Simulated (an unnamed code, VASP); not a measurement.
Two plane-wave programs on Re

The input INCAR:

```
PREC     = Accurate       # precision mode
ENCUT    = 520            # plane-wave cutoff, eV
EDIFF    = 1E-6           # SCF threshold, eV
ISMEAR   = 0              # smearing method
SIGMA    = 0.15           # smearing width, eV
LREAL    = F              # projectors in reciprocal space
LASPH    = T              # aspherical terms in the spheres
NELM     = 100            # most SCF steps
ALGO     = Normal         # electronic algorithm
ISIF     = 2              # what is computed and relaxed
LWAVE    = F              # write WAVECAR
LCHARG   = F              # write CHGCAR
GGA      = PE             # functional
NBANDS   = 14             # bands
```

The input KPOINTS:

```
Automatic mesh
0
Gamma
  18 18 10
```

File POSCAR:

```
Re
1.0
    2.7748241524      0.0000000000      0.0000000000
   -1.3874120762      2.4030682070      0.0000000000
    0.0000000000      0.0000000000      4.4842238099
Re
2
Direct
    0.3333333333      0.6666666667      0.2500000000
    0.6666666667      0.3333333333      0.7500000000
```

Input for the unnamed code:

```yaml
crystal:
  lattice:
    - [2.7748241524, 0.0, 0.0]
    - [-1.3874120762, 2.403068207, 0.0]
    - [0.0, 0.0, 4.4842238099]
  atoms:
    - { symbol: Re, position: [0.3333333333, 0.6666666667, 0.25] }
    - { symbol: Re, position: [0.6666666667, 0.3333333333, 0.75] }
basis:
  ecutwfc: 420
kpoints:
  mp_grid: { grid: [18, 18, 10] }
hamiltonian:
  xc: pbe
scf:
  occupations: { method: gaussian, width: 0.15 }
output:
  forces: true
  stress: true
  eigenvalues: true
```

Alike in both runs: task single point; functional PBE; k mesh 18 × 18 × 10; occupations gaussian, width 0.15 eV; no spin polarisation.

```csv
,VASP,unnamed code
version,VASP 6.6.1,unnamed code
potentials or method,"VASP PAW PBE potentials, release 64 (Re)","scalar-relativistic, plane waves, PAW"
plane-wave cutoff (eV),520,420
valence electrons in the cell,14,30
```

|  | VASP | unnamed code | unnamed code less VASP |
| --- | --- | --- | --- |
| gap on the k mesh at the Fermi level (eV) | none | none | - |
| pressure (GPa) | -0.5 | 0.0 | +0.54 |
| traceless stress, the component that is largest in VASP (GPa) | -0.24 | -0.12 | +0.116 |

A gap of «none» marks a metal or a gap that the smearing closes. VASP's potentials hold 14 valence electrons a cell and the unnamed code's 30, so a difference there can come from the potentials and not from the codes.

Spin-orbit coupling is off throughout.

How long it took:

- unnamed code: 5.5 s of wall time on 1 thread of an Arm Neoverse V1, started by `dft run input.yaml --threads 1 --pin off --max-ram 2048MiB --backend cpu --events-out ev --progress --plain --runs-dir out`.

Each run was timed once on a shared host, so it is rough. A time includes anything else that the run computed. The unnamed code was a development build. These times show the scale of the cost.
